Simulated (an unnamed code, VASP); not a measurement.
One calculation of ScTa, two programs

```
Sc Ta
1.0
     2.87278   -2.99311    0.00000
     2.87278    2.99311    0.00000
     0.00000    0.00000    4.98617
Sc Ta
2 2
Direct
  0.63012 0.36988 0.25000
  0.36988 0.63012 0.75000
  0.10520 0.89480 0.25000
  0.89480 0.10520 0.75000
```

Alike in both runs: functional PBE; k mesh 4 × 4 × 4; occupations gaussian, width 0.1 eV; no spin polarisation.

The unnamed code relaxed the structure, and its values are those at the end. VASP's run is a single point on that final structure, the one shown.

```csv
,VASP,unnamed code
version,VASP 6.6.1,unnamed code
potentials or method,"VASP PAW PBE potentials, release 64 (Sc_sv, Ta_pv)","scalar-relativistic, plane waves, PAW"
plane-wave cutoff (eV),520,420
valence electrons in the cell,44,48
```

```csv
,VASP,unnamed code,unnamed code less VASP
gap on the k mesh at the Fermi level (eV),none,none,-
pressure (GPa),0.2,0.1,-0.09
rms of the force components (eV/Å),0.013,0.013,+0.0004
```

A gap of «none» marks a metal or a gap that the smearing closes. The functional is the same, so the differences come from potentials, cutoffs and numerics. VASP's potentials hold 44 valence electrons a cell and the unnamed code's 48, so a difference there can come from the potentials and not from the codes.

The k mesh is coarse, so the values compare programs but aren't converged. Neither program's run includes spin-orbit coupling.

Time and hardware:

|  | unnamed code | VASP |
| --- | --- | --- |
| wall time | 49 s | not given |
| run on | 1 thread | 1 core |
| processor | Arm Neoverse V2 | Intel Xeon Platinum 8259CL (Skylake/Cascade Lake) |
| launch command | `dft run input.yaml --threads 1 --pin off --max-ram 2560MiB --backend cpu --events-out ev --progress --plain --runs-dir out` | `mpirun -np 1 vasp_std > vasp.out` |

Each run was timed once on a host shared with other jobs, which can slow it. The unnamed code's time covers its whole relaxation, of 16 steps. The unnamed code was a development build.
